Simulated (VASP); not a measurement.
# V (I4_1/amd) in VASP: notebook

Runs on V. Level: PBE. Tasks: relaxation of shape and atoms at fixed volume.

Program: VASP 6.6.1. These are calculated values, not measurements. Logs are shortened: lines on timing, memory, paths and dates and some standing lists are left out, and cuts for length are marked.

### Step 1. The cell of the first run

Symmetry: I4_1/amd, No. 141, tetragonal system. The conventional cell has a = 4.094 Å, b = 4.094 Å, c = 2.271 Å, α = 90.00°, β = 90.00°, γ = 90.00°. Within 2.8 Å of V (site symmetry -4m2) lie 10 V at 2.12 to 2.66 Å.

### Step 2. Relaxation of shape and atoms at fixed volume, PBE

File INCAR:

```
SYSTEM = V
PREC = Accurate
ENCUT = 600
EDIFF = 1E-6
ISMEAR = -1
SIGMA = 0.05
LREAL = .False.
LASPH = .True.
NELM = 60
ALGO = Normal
ISIF = 4
LWAVE = .False.
LCHARG = .False.
GGA = PE
IBRION = 2
NSW = 50
EDIFFG = -0.005
```

File KPOINTS:

```
regular mesh
0
Gamma
  17 17 17
  0 0 0
```

File POSCAR:

```
V
1.0
   -2.0469909299      2.0469909299      1.1356930284
    2.0469909299     -2.0469909299      1.1356930284
    2.0469909299      2.0469909299     -1.1356930284
V
2
Direct
   -0.3750000000     -0.1250000000     -0.2500000000
    0.3750000000      0.1250000000      0.2500000000
```

Potentials or basis: VASP PAW PBE potentials, release 64 (V_sv).

On the command line:

```bash
cat potpaw_PBE.64/V_sv/POTCAR > POTCAR
mpirun -np 1 vasp_std > vasp.out
```

OUTCAR:

```text
SYSTEM = V
   PREC = Accurate
   ENCUT = 600
   EDIFF = 1E-6
   ISMEAR = -1
   LREAL = .False.
   LASPH = .True.
   NELM = 60
   ISIF = 4
   GGA = PE
   IBRION = 2
   NSW = 50
   EDIFFG = -0.005

 ion  position               nearest neighbor table
   1  0.625  0.875  0.750-   2 2.12   2 2.12   2 2.12   2 2.12   2 2.66   2 2.66   2 2.66   2 2.66

   2  0.375  0.125  0.250-   1 2.12   1 2.12   1 2.12   1 2.12   1 2.66   1 2.66   1 2.66   1 2.66

  LATTYP: Found a body centered tetragonal cell.
 ALAT       =     4.0939818598
 C/A-ratio  =     0.5548109724

  Lattice vectors:

 A1 = (  -2.0469909299,   2.0469909299,   1.1356930284)
 A2 = (   2.0469909299,  -2.0469909299,   1.1356930284)
 A3 = (   2.0469909299,   2.0469909299,  -1.1356930284)

Analysis of symmetry for initial positions (statically):
=====================================================================
 Subroutine PRICEL returns:
 Original cell was already a primitive cell.

 Routine SETGRP: Setting up the symmetry group for a
 body centered tetragonal supercell.

 Subroutine GETGRP returns: Found 16 space group operations
 (whereof  4 operations were pure point group operations)
 out of a pool of 16 trial point group operations.

The static configuration has the point symmetry C_2h.
 The point group associated with its full space group is D_4h.

Analysis of symmetry for dynamics (positions and initial velocities):
=====================================================================
 Subroutine PRICEL returns:
 Original cell was already a primitive cell.

 Routine SETGRP: Setting up the symmetry group for a
 body centered tetragonal supercell.

 Subroutine GETGRP returns: Found 16 space group operations
 (whereof  4 operations were pure point group operations)
 out of a pool of 16 trial point group operations.

The dynamic configuration has the point symmetry C_2h.
 The point group associated with its full space group is D_4h.

 Subroutine INISYM returns: Found 16 space group operations
 (whereof  4 operations are pure point group operations),
 and found     1 'primitive' translations

----------------------------------------------------------------------------------------

                                     Primitive cell

  volume of cell :      19.0350

  direct lattice vectors                    reciprocal lattice vectors
    -2.046990930  2.046990930  1.135693028     0.000000000  0.244260975  0.440259813
     2.046990930 -2.046990930  1.135693028     0.244260975  0.000000000  0.440259813
     2.046990930  2.046990930 -1.135693028     0.244260975  0.244260975  0.000000000

  length of vectors
     3.109685256  3.109685256  3.109685256     0.503480016  0.503480016  0.345437183

  position of ions in fractional coordinates (direct lattice)
     0.625000000  0.875000000  0.750000000
     0.375000000  0.125000000  0.250000000

  ion indices of the primitive-cell ions
   primitive index   ion index
                 1           1
                 2           2

----------------------------------------------------------------------------------------

 KPOINTS: regular mesh

Automatic generation of k-mesh.
 Grid dimensions read from file:
 generate k-points for:   17   17   17

 Generating k-lattice:

  Cartesian coordinates                     Fractional coordinates (reciprocal lattice)
     0.000000000  0.014368293  0.025897636     0.058823529  0.000000000  0.000000000
     0.014368293  0.000000000  0.025897636     0.000000000  0.058823529  0.000000000
     0.014368293  0.014368293  0.000000000     0.000000000  0.000000000  0.058823529

  Length of vectors
     0.029616472  0.029616472  0.020319834

  Shift w.r.t. Gamma in fractional coordinates (k-lattice)
     0.000000000  0.000000000  0.000000000

 Subroutine IBZKPT returns following result:
 ===========================================

 Found    405 irreducible k-points:

 Following reciprocal coordinates:
            Coordinates               Weight
  0.000000  0.000000  0.000000      1.000000
  0.058824 -0.000000  0.000000      8.000000
  0.117647 -0.000000  0.000000      8.000000
  0.176471  0.000000  0.000000      8.000000
  0.235294 -0.000000  0.000000      8.000000
  0.294118  0.000000  0.000000      8.000000
[... 16 lines left out ...]
 -0.176471  0.058824  0.000000     16.000000
 -0.117647  0.058824 -0.000000     16.000000
 [... further k-points ...]
   k-points           NKPTS =    405   k-points in BZ     NKDIM =    405   number of bands    NBANDS=     17
   number of dos      NEDOS =    301   number of ions     NIONS =      2
   total plane-waves  NPLWV =  21952
   dimension x,y,z NGX =    28 NGY =   28 NGZ =   28
   dimension x,y,z NGXF=    56 NGYF=   56 NGZF=   56
   ions per type =               2
   NGX,Y,Z   is equivalent  to a cutoff of  14.97, 14.97, 14.97 a.u.
   NGXF,Y,Z  is equivalent  to a cutoff of  29.94, 29.94, 29.94 a.u.
 SYSTEM =  V
   PREC   = accura    normal or accurate (medium, high low for compatibility)
   ISTART =      0    job   : 0-new  1-cont  2-samecut
   ICHARG =      2    charge: 1-file 2-atom 10-const
   ISPIN  =      1    spin polarized calculation?
   LNONCOLLINEAR =      F non collinear calculations
   LSORBIT =      F    spin-orbit coupling
   LASPH  =      T    aspherical Exc in radial PAW
   ENCUT  =  600.0 eV  44.10 Ry    6.64 a.u.   6.21  6.21  6.21*2*pi/ulx,y,z
   NELM   =     60;   NELMIN=  2; NELMDL= -5     # of ELM steps
   EDIFF  = 0.1E-05   stopping-criterion for ELM
   LREAL  =      F    real-space projection
   EDIFFG = -.5E-02   stopping-criterion for IOM
   NSW    =     50    number of steps for IOM
   IBRION =      2    ionic relax: 0-MD 1-quasi-New 2-CG
   NFREE  =      1    steps in history (QN), initial steepest desc. (CG)
   ISIF   =      4    stress and relaxation
   ISYM   =      2    0-nonsym 1-usesym 2-fastsym
   POTIM  = 0.5000    time-step for ionic-motion
   TEBEG  =    0.0;   TEEND  =   0.0 temperature during run
   PSTRESS=    0.0 pullay stress
   NELECT =      26.0000    total number of electrons
   NUPDOWN=      -1.0000    fix difference up-down
   EMIN   =  10.00;   EMAX   =-10.00  energy-range for DOS
   EFERMI =   0.00;   METHOD = LEGACY
   ISMEAR =    -1;   SIGMA  =   0.05  broadening in eV -4-tet -1-fermi 0-gaus
   EFERMI_NEDOS =   21; number of points for ismear=-14 and -15
   IALGO  =     38    algorithm
   IMIX   =      4    mixing-type and parameters
     AMIX     =   0.40;   BMIX     =  1.00
     AMIX_MAG =   1.60;   BMIX_MAG =  1.00
  volume/ion in A,a.u.               =       9.52        64.23
  Fermi-wavevector in a.u.,A,eV,Ry     =   1.816415  3.432526 44.890552  3.299363
  Thomas-Fermi vector in A             =   2.873832
   LORBIT       =      0    0 simple, 1 ext, 2 COOP (PROOUT), +10 PAW based schemes
   GGA     = PE    functional components
   LHFCALC =     F    Hartree Fock is set to
   AEXX    =    0.0000 exact exchange contribution
   IVDW    =     0    specifies the selected vdW correction
   LEPSILON=     F    determine dielectric tensor
   LRPA    =     F    only Hartree local field effects (RPA)
 conjugate gradient relaxation of ions
 non-spin polarized calculation
  energy-cutoff  :      600.00
  volume of cell :       19.03
 maximum number of plane-waves:       654
 NGX is ok and might be reduce to    28

--------------------------------------- Ionic step        1  -------------------------------------------

 number of electron      26.0000008 magnetization

 Free energy of the ion-electron system (eV)
  ---------------------------------------------------
  ext. energy  EPLUGINS =         0.00000000
  ---------------------------------------------------
  free energy    TOTEN  =       -14.43177859 eV

  energy without entropy =      -14.41892255  energy(sigma->0) =      -14.42535057

------------------------ aborting loop because EDIFF is reached ----------------------------------------

  FORCE on cell =-STRESS in cart. coord.  units (eV):
  Direction    XX          YY          ZZ          XY          YZ          ZX
  --------------------------------------------------------------------------------------
  -------------------------------------------------------------------------------------
  Total       14.6642029     14.6642029     15.9654688      0.0000000     -0.0000000     -0.0000000
  in kB     1234.2872842   1234.2872842   1343.8149539      0.0000000     -0.0000000     -0.0000000
  external PRESSURE =    1270.7965074 kB  Pullay stress =       0.0000000 kB
[... 57 lines left out ...]
  energy  without entropy=      -14.4318470550  energy(sigma->0) =      -14.43753963

--------------------------------------- Ionic step        3  -------------------------------------------

 number of electron      26.0000001 magnetization

 Free energy of the ion-electron system (eV)
  ---------------------------------------------------
  ext. energy  EPLUGINS =         0.00000000
  ---------------------------------------------------
  free energy    TOTEN  =       -14.44356948 eV

  energy without entropy =      -14.43196220  energy(sigma->0) =      -14.43776584

 E-fermi :  15.3718     XC(G=0): -14.8306

 val. band max:       15.3694203695   @ k =  -0.4706   0.4706   0.4118
 cond. band min:      15.3719475666   @ k =  -0.3529   0.4706   0.1765
 fundamental gap:      0.0025271970
 Fermi energy:        15.3717948450

 k-point     1 :       0.0000    0.0000    0.0000
  band No.  band energies     occupation
      1     -49.1572      2.00000
      2     -47.6401      2.00000
      3     -23.6480      2.00000
      4     -23.6480      2.00000
      5     -21.3918      2.00000
      6     -21.3526      2.00000
[... 9 lines left out ...]
     16      17.6023      0.00000
     17      17.6023      0.00000
[... 443 lines left out ...]
      1     -49.1112      2.00000
      2     -47.6678      2.00000
      3     -23.6391      2.00000
      4     -23.5550      2.00000
      5     -21.5026      2.00000
      6     -21.4154      2.00000
[... 9 lines left out ...]
     16      18.1374      0.00000
     17      18.1964      0.00000

 [... further k-points ...]

------------------------ aborting loop because EDIFF is reached ----------------------------------------

  FORCE on cell =-STRESS in cart. coord.  units (eV):
  Direction    XX          YY          ZZ          XY          YZ          ZX
  --------------------------------------------------------------------------------------
  -------------------------------------------------------------------------------------
  Total       15.0494249     15.0494249     15.0569797      0.0000000      0.0000000     -0.0000000
  in kB     1266.7114571   1266.7114571   1267.3473421      0.0000000      0.0000000     -0.0000000
  external PRESSURE =    1266.9234188 kB  Pullay stress =       0.0000000 kB
[... 17 lines left out ...]
  FREE ENERGIE OF THE ION-ELECTRON SYSTEM (eV)
  ---------------------------------------------------
  free  energy   TOTEN  =       -14.4435694756 eV

  energy  without entropy=      -14.4319621991  energy(sigma->0) =      -14.43776584

 reached required accuracy - stopping structural energy minimisation
```

It took 5.8 min on 1 thread of Intel Xeon Platinum 8488C (Sapphire Rapids), shared host; peak memory 0.27 GiB.

What came out:

```yaml
Free_energy: -14.4436 eV
Energy_gained_by_relaxing: 5.9 meV/atom
Ionic_steps: 3
Pressure_after_relaxing: 126.7 GPa
Band_gap_on_the_k_mesh: zero (bands 13 and 14 overlap by 1.40 eV)
```

Step by step:
```tsv
step	energy change (eV)	largest force (eV/Å)	pressure (GPa)	volume (Å³)
1	0.0000	0.0000	127.08	19.03
2	-0.0115	0.0000	126.68	19.03
3	-0.0118	0.0000	126.69	19.03
```

Final structure:
```
CELL_PARAMETERS angstrom
-2.02885 2.02885 1.15609
2.02885 -2.02885 1.15609
2.02885 2.02885 -1.15609
ATOMIC_POSITIONS crystal
V 0.62500 0.87500 0.75000
V 0.37500 0.12500 0.25000
```

### Step 3. Relaxation of shape and atoms at fixed volume, PBE

This run uses another cell than the first one, of 10.64 Å³/atom.

File INCAR:

```
SYSTEM = V
ALGO = Normal ; EDIFF = 1E-6
EDIFFG = -0.005 ; ENCUT = 600
GGA = PE ; IBRION = 2
ISIF = 4 ; ISMEAR = -1
LASPH = .True. ; LCHARG = .False.
LREAL = .False. ; LWAVE = .False.
NELM = 80 ; NSW = 50
PREC = Accurate ; SIGMA = 0.05
```

File KPOINTS:

```
k-points
0
Gamma
  17 17 17
  0 0 0
```

File POSCAR:

```
V
1.0
   -2.1243079685      2.1243079685      1.1785893697
    2.1243079685     -2.1243079685      1.1785893697
    2.1243079685      2.1243079685     -1.1785893697
V
2
Direct
   -0.3750000000     -0.1250000000     -0.2500000000
    0.3750000000      0.1250000000      0.2500000000
```

Potentials or basis: VASP PAW PBE potentials, release 64 (V_sv).

On the command line:

```bash
cat potpaw_PBE.64/V_sv/POTCAR > POTCAR
mpirun -np 1 vasp_std > vasp.out
```

Run time: 5.1 min. Hardware: 1 thread of Intel Xeon Platinum 8488C (Sapphire Rapids), shared host; peak memory 0.28 GiB.

The run converged. Its results:

```
Free energy               : -15.8121 eV
Energy gained by relaxing : 3.0 meV/atom
Ionic steps               : 3
Pressure after relaxing   : 73.0 GPa
Band gap on the k mesh    : zero (bands 13 and 14 overlap by 1.04 eV)
```

Step by step:
```tsv
step	energy change (eV)	largest force (eV/Å)	pressure (GPa)	volume (Å³)
1	0.0000	0.0000	73.35	21.27
2	-0.0060	0.0000	72.97	21.27
3	-0.0061	0.0000	72.96	21.27
```

Final structure:
```
V
1.0
    -2.10909    2.10909    1.19566
     2.10909   -2.10909    1.19566
     2.10909    2.10909   -1.19566
V
2
Direct
  0.62500 0.87500 0.75000
  0.37500 0.12500 0.25000
```

Levels at points of the mesh, in eV from the Fermi level:
| k point | band 9 | band 10 | band 11 | band 12 | band 13 | band 14 | band 15 | band 16 | band 17 |
| --- | --- | --- | --- | --- | --- | --- | --- | --- | --- |
| (0.00, 0.00, 0.00) | -7.32 | -5.60 | -2.80 | -2.01 | -1.15 | 2.08 | 2.08 | 2.17 | 2.17 |
